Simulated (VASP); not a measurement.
Runs of VASP 6.6.1 on Mo. The structure is that of space group Im-3m (No. 229), or close to it. The cells are those of the table. 

```csv
task,cell,gap on the mesh (eV),pressure (GPa)
single point,"a = 2.336 Å, angles 109.5°, 1 atom",none,306.8
single point,"a = 2.655 Å, angles 109.5°, 1 atom",none,20.4
single point,"a = 2.430 Å, angles 109.5°, 1 atom",none,(a)
relaxation of cell and atoms,"relaxed from a = 2.725 Å, angles 109.5°, 1 atom",none,0.0
```

Alike in all rows: level PBEsol; potentials or basis VASP PAW PBE potentials, release 64 (Mo_sv); no spin polarisation; k mesh 17 × 17 × 17; cutoff (eV) 500; smearing fermi-dirac 0.08 eV.

**Question.** Estimate the missing entries.

**Answer.** (a) 180.4.

Caveats: the PAW data sets were made with another functional, which shifts forces and pressure a little; the cell stands under pressure (at least some runs).

A k mesh can miss the band edges, and the runs leave out spin-orbit coupling on Mo.

A gap of «none» marks levels without a gap at the run's occupations.

Wall times: PBEsol single point (3 runs), 11 to 40 s each; PBEsol cell relaxation, 37 s. They ran on one MPI rank of Intel Xeon 8481C. Launch command: `mpirun -np 1 vasp_std > vasp.out`. This isn't a like-for-like benchmark. The hosts were shared with other jobs.
